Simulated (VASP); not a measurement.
ZrC, 8 atoms in the cell. The structure is hexagonal, space group P6_3/mmc (No. 194). The conventional cell has a = 3.426 Å, b = 3.426 Å, c = 13.128 Å, α = 90.00°, β = 90.00°, γ = 120.00°. Zr (site symmetry 3m) has 6 C at 2.55 to 2.59 Å and 7 Zr at 3.34 to 3.43 Å within 3.5 Å. C (site symmetry -3m) has 6 Zr at 2.55 Å and 6 C at 3.43 Å within 3.5 Å. Within 3.5 Å of C (site symmetry -6m2) lie 6 Zr at 2.59 Å and 6 C at 3.43 Å. The cell was generated, and may not be a known phase.

| Item | Value |
| --- | --- |
| Program | VASP 6.6.1 |
| Task | relaxation of cell and atoms |
| Functional | PBE |
| Potentials or basis | VASP PAW PBE potentials, release 64 (Zr_sv, C) |
| Cutoff | 600 eV |
| k mesh | 6 × 6 × 2 |
| Occupations | gaussian, width 0.1 eV |
| Spin | no spin polarisation |
| Dipole correction | no |
| Further INCAR settings | ALGO = Normal; EDIFF = 1e-06; IBRION = 2; EDIFFG = -0.04; NSW = 90; ISIF = 3 |

Potentials or basis: VASP PAW PBE potentials, release 64 (Zr_sv, C).

Run with:

```console
$ cat potpaw_PBE.64/Zr_sv/POTCAR potpaw_PBE.64/C/POTCAR > POTCAR
$ mpirun -np 1 vasp_std > vasp.out
```

Hardware: 1 thread of Intel(R) Xeon(R) Platinum 8488C (Sapphire Rapids), with other jobs on the host.

**Question.** Estimate the wall time of this run.

**Answer.** Run time: 15 min on 1 thread of Intel(R) Xeon(R) Platinum 8488C (Sapphire Rapids), with other jobs on the host, peak memory 0.32 GiB. Counts: scf iterations 99, k points 14, ion steps 10.
